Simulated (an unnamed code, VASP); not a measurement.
Two plane-wave programs on Al3SiNi

```
Al Si Ni
1.0
     3.78429    0.00000    0.00000
     0.00000    3.78429    0.00000
     0.00000    0.00000    6.22265
Al Si Ni
3 1 1
Direct
  0.50000 0.00000 0.66232
  0.00000 0.50000 0.66232
  0.50000 0.50000 0.35119
  0.50000 0.50000 0.96277
  0.00000 0.00000 0.91029
```

Alike in both runs: functional PBE; k mesh 10 × 10 × 6; occupations gaussian, width 0.1 eV; no spin polarisation.

The unnamed code relaxed the structure, and its values are those at the end. VASP's run is a single point on that final structure, the one shown.

|  | VASP | unnamed code |
| --- | --- | --- |
| version | VASP 6.6.1 | unnamed code |
| potentials or method | VASP PAW PBE potentials, release 64 (Al, Si, Ni) | scalar-relativistic, plane waves, PAW |
| plane-wave cutoff (eV) | 520 | 420 |
| valence electrons in the cell | 23 | 31 |

```tsv
	VASP	unnamed code	unnamed code less VASP
gap on the k mesh at the Fermi level (eV)	none	none	-
pressure (GPa)	0.0	0.0	-0.01
rms of the force components (eV/Å)	0.007	0.003	-0.0044
```

A gap of «none» marks a metal or a gap that the smearing closes. VASP's potentials hold 23 valence electrons a cell and the unnamed code's 31, so a difference there can come from the potentials and not from the codes.

Run times:

- unnamed code: 35 s of wall time on 1 thread of an Intel Xeon 6975P-C (Granite Rapids), started by `dft run input.yaml --threads 1 --pin off --max-ram 2560MiB --backend cpu --events-out ev --progress --plain --runs-dir out`.

Each run was timed once on a shared host, so it is rough. The unnamed code's time covers its whole relaxation, of 4 steps. The unnamed code was a development build.
